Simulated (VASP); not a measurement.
# BP (F-43m) in VASP: further runs

Runs on BP. Level: r2SCAN. Tasks: single point, relaxation of cell and atoms.

Program: VASP 6.6.1. These are calculated values, not measurements. Logs are shortened: lines on timing, memory, paths and dates and some standing lists are left out, and cuts for length are marked.

### 1 The cell of the first run

Symmetry: F-43m, No. 216, cubic system. The conventional cell has a = 4.669 Å, b = 4.669 Å, c = 4.669 Å, α = 90.00°, β = 90.00°, γ = 90.00°. B (site symmetry -43m) has 4 P at 2.02 Å within 2.7 Å. P (site symmetry -43m) has 4 B at 2.02 Å within 2.7 Å.

### 2 Single point, r2SCAN (12.72 Å³/atom)

Contents of POSCAR:

```
BP
1.0
    0.0000000000      2.3343696949      2.3343696949
    2.3343696949      0.0000000000      2.3343696949
    2.3343696949      2.3343696949      0.0000000000
B P
1 1
Direct
    0.0000000000      0.0000000000      0.0000000000
    0.2500000000      0.2500000000      0.2500000000
```

Contents of INCAR.step1:

```
PREC = Accurate
ENCUT = 550
ISMEAR = 0
SIGMA = 0.02
LREAL = False
LASPH = True
NELM = 120
NBANDS = 11
GGA = PE
ALGO = Normal
EDIFF = 1E-5
LWAVE = True
LCHARG = False
GGA_COMPAT = False
```

Contents of INCAR.step2:

```
PREC = Accurate
ENCUT = 550
EDIFF = 1E-6
ISMEAR = 0
SIGMA = 0.02
LREAL = False
LASPH = True
NELM = 120
ALGO = Normal
ISIF = 2
LWAVE = False
LCHARG = False
METAGGA = R2SCAN
LMIXTAU = True
NBANDS = 11
ISTART = 1
GGA_COMPAT = False
```

Contents of KPOINTS:

```
regular mesh
0
Gamma
  10 10 10
```

Potentials or basis: VASP PAW PBE potentials, release 64 (B, P).

Run with:

```console
$ cat potpaw_PBE.64/B/POTCAR potpaw_PBE.64/P/POTCAR > POTCAR
$ cp INCAR.step1 INCAR
$ mpirun -np 1 vasp_std > vasp.out
$ cp INCAR.step2 INCAR
$ mpirun -np 1 vasp_std > vasp.out
```

OUTCAR:

```text
PREC = Accurate
   ENCUT = 550
   EDIFF = 1E-6
   ISMEAR = 0
   LREAL = False
   LASPH = True
   NELM = 120
   ISIF = 2
   METAGGA = R2SCAN
   ISTART = 1

 ion  position               nearest neighbor table
   1  0.000  0.000  0.000-   2 2.02   2 2.02   2 2.02   2 2.02
   2  0.250  0.250  0.250-   1 2.02   1 2.02   1 2.02   1 2.02

  LATTYP: Found a face centered cubic cell.
 ALAT       =     4.6687393898

  Lattice vectors:

 A1 = (   0.0000000000,   2.3343696949,   2.3343696949)
 A2 = (   2.3343696949,   0.0000000000,   2.3343696949)
 A3 = (   2.3343696949,   2.3343696949,   0.0000000000)

Analysis of symmetry for initial positions (statically):
=====================================================================
 Subroutine PRICEL returns:
 Original cell was already a primitive cell.

 Routine SETGRP: Setting up the symmetry group for a
 face centered cubic supercell.

 Subroutine GETGRP returns: Found 24 space group operations
 (whereof 24 operations were pure point group operations)
 out of a pool of 48 trial point group operations.

The static configuration has the point symmetry T_d .

Analysis of symmetry for dynamics (positions and initial velocities):
=====================================================================
 Subroutine PRICEL returns:
 Original cell was already a primitive cell.

 Routine SETGRP: Setting up the symmetry group for a
 face centered cubic supercell.

 Subroutine GETGRP returns: Found 24 space group operations
 (whereof 24 operations were pure point group operations)
 out of a pool of 48 trial point group operations.

The dynamic configuration has the point symmetry T_d .

 Subroutine INISYM returns: Found 24 space group operations
 (whereof 24 operations are pure point group operations),
 and found     1 'primitive' translations

----------------------------------------------------------------------------------------

                                     Primitive cell

  volume of cell :      25.4413

  direct lattice vectors                    reciprocal lattice vectors
     0.000000000  2.334369695  2.334369695    -0.214190580  0.214190580  0.214190580
     2.334369695  0.000000000  2.334369695     0.214190580 -0.214190580  0.214190580
     2.334369695  2.334369695  0.000000000     0.214190580  0.214190580 -0.214190580

  length of vectors
     3.301297282  3.301297282  3.301297282     0.370988968  0.370988968  0.370988968

  position of ions in fractional coordinates (direct lattice)
     0.000000000  0.000000000  0.000000000
[... 81 lines left out ...]
   NSW    =      0    number of steps for IOM
   IBRION =     -1    ionic relax: 0-MD 1-quasi-New 2-CG
   NFREE  =      0    steps in history (QN), initial steepest desc. (CG)
   ISIF   =      2    stress and relaxation
   ISYM   =      2    0-nonsym 1-usesym 2-fastsym
   POTIM  = 0.5000    time-step for ionic-motion
   TEBEG  =    0.0;   TEEND  =   0.0 temperature during run
   PSTRESS=    0.0 pullay stress
   NELECT =       8.0000    total number of electrons
   NUPDOWN=      -1.0000    fix difference up-down
   EMIN   =  10.00;   EMAX   =-10.00  energy-range for DOS
   EFERMI =   0.00;   METHOD = LEGACY
   ISMEAR =     0;   SIGMA  =   0.02  broadening in eV -4-tet -1-fermi 0-gaus
   EFERMI_NEDOS =   21; number of points for ismear=-14 and -15
   IALGO  =     38    algorithm
   IMIX   =      4    mixing-type and parameters
     AMIX     =   0.40;   BMIX     =  1.00
     AMIX_MAG =   1.60;   BMIX_MAG =  1.00
  volume/ion in A,a.u.               =      12.72        85.84
  Fermi-wavevector in a.u.,A,eV,Ry     =   1.113248  2.103733 16.861982  1.239321
  Thomas-Fermi vector in A             =   2.249831
   LORBIT       =      0    0 simple, 1 ext, 2 COOP (PROOUT), +10 PAW based schemes
   METAGGA = R2SCAN    functional components
   LHFCALC =     F    Hartree Fock is set to
   AEXX    =    0.0000 exact exchange contribution
   IVDW    =     0    specifies the selected vdW correction
   LEPSILON=     F    determine dielectric tensor
   LRPA    =     F    only Hartree local field effects (RPA)
 non-spin polarized calculation
 Gauss-broadening in eV      SIGMA  =   0.02
  energy-cutoff  :      550.00
  volume of cell :       25.44
 maximum number of plane-waves:       763
 NGX is ok and might be reduce to    28

 number of electron       8.0000000 magnetization

 Free energy of the ion-electron system (eV)
  ---------------------------------------------------
  ext. energy  EPLUGINS =         0.00000000
  ---------------------------------------------------
  free energy    TOTEN  =       -17.22043984 eV

  energy without entropy =      -17.22043984  energy(sigma->0) =      -17.22043984

 E-fermi :   6.5131     XC(G=0): -11.1191

 val. band max:        6.4012541223   @ k =   0.0000   0.0000   0.0000
 cond. band min:       7.9572152752   @ k =   0.4000   0.4000   0.0000
 fundamental gap:      1.5559611530
 Fermi energy:         6.5130984842

 k-point     1 :       0.0000    0.0000    0.0000
  band No.  band energies     occupation
      1      -9.0899      2.00000
      2       6.4013      2.00000
      3       6.4013      2.00000
      4       6.4013      2.00000
      5       9.9286      0.00000
      6       9.9286      0.00000
      7       9.9286      0.00000
      8      13.0813      0.00000
      9      18.1913      0.00000
     10      18.8212      0.00000
     11      18.8212      0.00000
[... 309 lines left out ...]
 k-point    24 :       0.4000    0.3000    0.0000
  band No.  band energies     occupation
      1      -6.2227      2.00000
      2       0.0701      2.00000
      3       2.4707      2.00000
      4       2.9657      2.00000
      5       8.5017      0.00000
      6      10.3583      0.00000
      7      15.9217      0.00000
      8      16.0052      0.00000
      9      20.4046      0.00000
     10      21.9519      0.00000
     11      23.3252      0.00000

 [... further k-points ...]
[... 5 lines left out ...]
  --------------------------------------------------------------------------------------
  -------------------------------------------------------------------------------------
  Total       -2.0372201     -2.0372201     -2.0372201      0.0000000      0.0000000      0.0000000
  in kB     -128.2949703   -128.2949703   -128.2949703      0.0000000      0.0000000      0.0000000
  external PRESSURE =    -128.2949703 kB  Pullay stress =       0.0000000 kB

 VOLUME and BASIS-vectors are now :
 -----------------------------------------------------------------------------
  energy-cutoff  :      550.00
  volume of cell :       25.44
      direct lattice vectors                 reciprocal lattice vectors
     0.000000000  2.334369695  2.334369695    -0.214190580  0.214190580  0.214190580
     2.334369695  0.000000000  2.334369695     0.214190580 -0.214190580  0.214190580
     2.334369695  2.334369695  0.000000000     0.214190580  0.214190580 -0.214190580

 POSITION                                       TOTAL-FORCE (eV/Angst)
 -----------------------------------------------------------------------------------
      0.00000      0.00000      0.00000         0.000000      0.000000     -0.000000
      1.16718      1.16718      1.16718        -0.000000     -0.000000      0.000000
 -----------------------------------------------------------------------------------
    total drift:                               -0.000000     -0.000000     -0.000000

  FREE ENERGIE OF THE ION-ELECTRON SYSTEM (eV)
  ---------------------------------------------------
  free  energy   TOTEN  =       -17.2204398401 eV

  energy  without entropy=      -17.2204398401  energy(sigma->0) =      -17.22043984
```

Wall time 2 min (1 thread of Intel Xeon 8259CL, shared host); peak memory 0.16 GiB.

Results:

```
Free energy            : -17.2204 eV
Pressure               : -12.8 GPa
Band gap on the k mesh : 1.56 eV (least direct gap 3.53 eV)
```

Caveat: the cell stands under tension; the PAW data sets were made with another functional, which shifts forces and pressure a little. r2SCAN opens gaps a little over a GGA but as a rule still falls short of measured ones.

### 3 Relaxation of cell and atoms, r2SCAN

This run uses another cell than the first one, of 11.68 Å³/atom.

Contents of POSCAR:

```
BP
1.0
    0.0000000000      2.2690000000      2.2690000000
    2.2690000000      0.0000000000      2.2690000000
    2.2690000000      2.2690000000      0.0000000000
B P
1 1
Direct
    0.0000000000      0.0000000000      0.0000000000
    0.2500000000      0.2500000000      0.2500000000
```

Contents of INCAR.step1:

```
SYSTEM = BP
PREC     = Accurate       ! precision mode
ENCUT    = 550            ! plane-wave cutoff, eV
ISMEAR   = 0              ! smearing method
SIGMA    = 0.02           ! smearing width, eV
LREAL    = .FALSE.        ! projectors in reciprocal space
LASPH    = .TRUE.         ! aspherical terms in the spheres
NELM     = 120            ! most SCF steps
GGA      = PE             ! functional
ALGO     = Normal         ! electronic algorithm
EDIFF    = 1E-5           ! SCF threshold, eV
LWAVE    = .TRUE.         ! write WAVECAR
LCHARG   = .FALSE.        ! write CHGCAR
GGA_COMPAT= .FALSE.      
IBRION   = 2              ! ionic algorithm
ISIF     = 3              ! what is computed and relaxed
EDIFFG   = -0.005         ! ionic threshold
NELMIN   = 4            
NSW      = 100            ! ionic steps
```

Contents of INCAR.step2:

```
SYSTEM = BP
PREC     = Accurate       ! precision mode
ENCUT    = 550            ! plane-wave cutoff, eV
EDIFF    = 1E-7           ! SCF threshold, eV
ISMEAR   = 0              ! smearing method
SIGMA    = 0.02           ! smearing width, eV
LREAL    = .FALSE.        ! projectors in reciprocal space
LASPH    = .TRUE.         ! aspherical terms in the spheres
NELM     = 120            ! most SCF steps
ALGO     = Normal         ! electronic algorithm
ISIF     = 3              ! what is computed and relaxed
LWAVE    = .FALSE.        ! write WAVECAR
LCHARG   = .FALSE.        ! write CHGCAR
METAGGA  = R2SCAN         ! meta-GGA
LMIXTAU  = .TRUE.       
IBRION   = 2              ! ionic algorithm
NSW      = 100            ! ionic steps
EDIFFG   = -0.002         ! ionic threshold
ISTART   = 1            
GGA_COMPAT= .FALSE.      
NELMIN   = 4
```

Contents of KPOINTS:

```
Automatic mesh
0
G
  10 10 10
  0 0 0
```

Potentials or basis: VASP PAW PBE potentials, release 64 (B, P).

Run with:

```console
$ cat potpaw_PBE.64/B/POTCAR potpaw_PBE.64/P/POTCAR > POTCAR
$ cp INCAR.step1 INCAR
$ mpirun -np 1 vasp_std > vasp.out
$ cp INCAR.step2 INCAR
$ mpirun -np 1 vasp_std > vasp.out
```

OUTCAR:

```text
SYSTEM = BP
   PREC = Accurate
   ENCUT = 550
   EDIFF = 1E-7
   ISMEAR = 0
   LREAL = .FALSE.
   LASPH = .TRUE.
   NELM = 120
   ISIF = 3
   METAGGA = R2SCAN
   IBRION = 2
   NSW = 100
   EDIFFG = -0.002
   ISTART = 1
   NELMIN = 4

 ion  position               nearest neighbor table
   1  0.000  0.000  0.000-   2 1.97   2 1.97   2 1.97   2 1.97
   2  0.250  0.250  0.250-   1 1.97   1 1.97   1 1.97   1 1.97

  LATTYP: Found a face centered cubic cell.
 ALAT       =     4.5380000000

  Lattice vectors:

 A1 = (   0.0000000000,   2.2690000000,   2.2690000000)
 A2 = (   2.2690000000,   0.0000000000,   2.2690000000)
 A3 = (   2.2690000000,   2.2690000000,   0.0000000000)

Analysis of symmetry for initial positions (statically):
=====================================================================
[... 253 lines left out ...]

  energy without entropy =      -17.31247649  energy(sigma->0) =      -17.31247649

 E-fermi :   7.5682     XC(G=0): -11.5190

 val. band max:        7.4365890252   @ k =   0.0000   0.0000   0.0000
 cond. band min:       8.8782512158   @ k =   0.4000   0.4000   0.0000
 fundamental gap:      1.4416621906
 Fermi energy:         7.5681765422

 k-point     1 :       0.0000    0.0000    0.0000
  band No.  band energies     occupation
      1      -8.8595      2.00000
      2       7.4366      2.00000
      3       7.4366      2.00000
      4       7.4366      2.00000
      5      11.0835      0.00000
      6      11.0835      0.00000
      7      11.0835      0.00000
      8      15.5121      0.00000
[... 243 lines left out ...]
 k-point    24 :       0.4000    0.3000    0.0000
  band No.  band energies     occupation
      1      -5.7525      2.00000
      2       0.9053      2.00000
      3       3.1643      2.00000
      4       3.7114      2.00000
      5       9.4754      0.00000
      6      11.3853      0.00000
      7      17.6143      0.00000
      8      17.6260      0.00000

 [... further k-points ...]
[... 5 lines left out ...]
  --------------------------------------------------------------------------------------
  -------------------------------------------------------------------------------------
  Total        0.0010173      0.0010173      0.0010173     -0.0000000     -0.0000000     -0.0000000
  in kB        0.0700420      0.0700420      0.0700420     -0.0000000     -0.0000000     -0.0000000
  external PRESSURE =       0.0700420 kB  Pullay stress =       0.0000000 kB
[... 17 lines left out ...]
  FREE ENERGIE OF THE ION-ELECTRON SYSTEM (eV)
  ---------------------------------------------------
  free  energy   TOTEN  =       -17.3124764894 eV

  energy  without entropy=      -17.3124764894  energy(sigma->0) =      -17.31247649

 reached required accuracy - stopping structural energy minimisation
```

OUTCAR.step1:

```text
SYSTEM = BP
   PREC = Accurate
   ENCUT = 550
   ISMEAR = 0
   LREAL = .FALSE.
   LASPH = .TRUE.
   NELM = 120
   GGA = PE
   EDIFF = 1E-5
   IBRION = 2
[... 554 lines left out ...]
  -------------------------------------------------------------------------------------
  Total       -0.0028921     -0.0028921     -0.0028921     -0.0000000      0.0000000     -0.0000000
  in kB       -0.1972524     -0.1972524     -0.1972524     -0.0000000      0.0000000     -0.0000000
  external PRESSURE =      -0.1972524 kB  Pullay stress =       0.0000000 kB
[... 17 lines left out ...]
  FREE ENERGIE OF THE ION-ELECTRON SYSTEM (eV)
  ---------------------------------------------------
  free  energy   TOTEN  =       -12.9314464216 eV

  energy  without entropy=      -12.9314464216  energy(sigma->0) =      -12.93144642

 reached required accuracy - stopping structural energy minimisation
```

Wall time 3.7 min (1 thread of Intel Xeon 8259CL, shared host); peak memory 0.16 GiB.

Results:

```
Free energy                           : -17.3125 eV
Relaxed volume                        : 11.63 Å³/atom
Relaxed cell                          : a = 3.205 Å, b = 3.205 Å, c = 3.205 Å, α = 60.00°, β = 60.00°, γ = 60.00°
Space group after relaxing (to 0.1 Å) : F-43m (No. 216)
Energy gained by relaxing             : 0.1 meV/atom
Ionic steps                           : 3
Pressure after relaxing               : 0.0 GPa
Band gap on the k mesh                : 1.44 eV (least direct gap 3.65 eV)
```

Step by step:
| step | energy change (eV) | largest force (eV/Å) | pressure (GPa) | volume (Å³) |
| --- | --- | --- | --- | --- |
| 1 | 0.0000 | 0.0000 | -0.67 | 23.36 |
| 2 | -0.0001 | 0.0000 | 0.54 | 23.20 |
| 3 | -0.0002 | 0.0000 | 0.01 | 23.27 |

Final structure:
```xyz
2
Lattice="0.0000 2.2660 2.2660 2.2660 0.0000 2.2660 2.2660 2.2660 0.0000" Properties=species:S:1:pos:R:3 pbc="T T T"
B     0.0000    0.0000    0.0000
P     1.1330    1.1330    1.1330
```

Levels at points of the mesh, in eV from the valence-band top:
| k point | band 1 | band 2 | band 3 | band 4 | band 5 | band 6 | band 7 | band 8 |
| --- | --- | --- | --- | --- | --- | --- | --- | --- |
| (0.00, 0.00, 0.00) | -16.30 | 0.00 | 0.00 | 0.00 | 3.65 | 3.65 | 3.65 | 8.08 |
| (0.50, 0.00, 0.00) | -12.79 | -9.53 | -1.87 | -1.87 | 4.16 | 5.03 | 5.03 | 10.94 |
| (0.50, 0.50, 0.00) | -11.11 | -9.15 | -4.36 | -4.36 | 1.53 | 1.91 | 13.10 | 13.10 |

Caveat: the PAW data sets were made with another functional, which shifts forces and pressure a little.
